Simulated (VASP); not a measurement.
Runs of VASP 6.6.1 on Cr. The structure is that of space group Im-3m (No. 229), or close to it. The cells are those of the table. 

```tsv
task	cell	k mesh	gap on the mesh (eV)	pressure (GPa)	relaxed volume (Å³/atom)
single point	a = 2.466 Å, angles 109.5°, 1 atom	20 × 20 × 20	none	-1.3	-
relaxation of cell and atoms	relaxed from a = 2.425 Å, angles 109.5°, 1 atom	10 × 10 × 10	none	-0.4	(a)
single point	a = 2.425 Å, angles 109.5°, 1 atom	8 × 8 × 8	none	14.9	-
single point	a = 2.467 Å, angles 109.5°, 1 atom	10 × 10 × 10	none	(b)	-
relaxation of cell and atoms	relaxed from a = 2.467 Å, angles 109.5°, 1 atom	20 × 20 × 20	none	0.0	11.52
```

Alike in all rows: level PBE; potentials or basis VASP PAW PBE potentials, release 64 (Cr_pv); no spin polarisation; cutoff (eV) 500; smearing gaussian 0.1 eV.

Q: Estimate the missing entries.

A: (a) 11.55; (b) -0.5.

Caveats: some runs use coarse meshes; the run has no spin polarisation.

A gap of «none» marks levels without a gap at the run's occupations.

Wall-clock times: PBE single point (3 runs), 2.8 to 15 s each; PBE cell relaxation (2 runs), 8.1 to 36 s each. They ran on one MPI rank of Intel Xeon 6975P-C. Launch command: `mpirun -np 1 vasp_std > vasp.out`. The times give a sense of scale, and aren't a controlled comparison. The hosts were shared with other jobs.
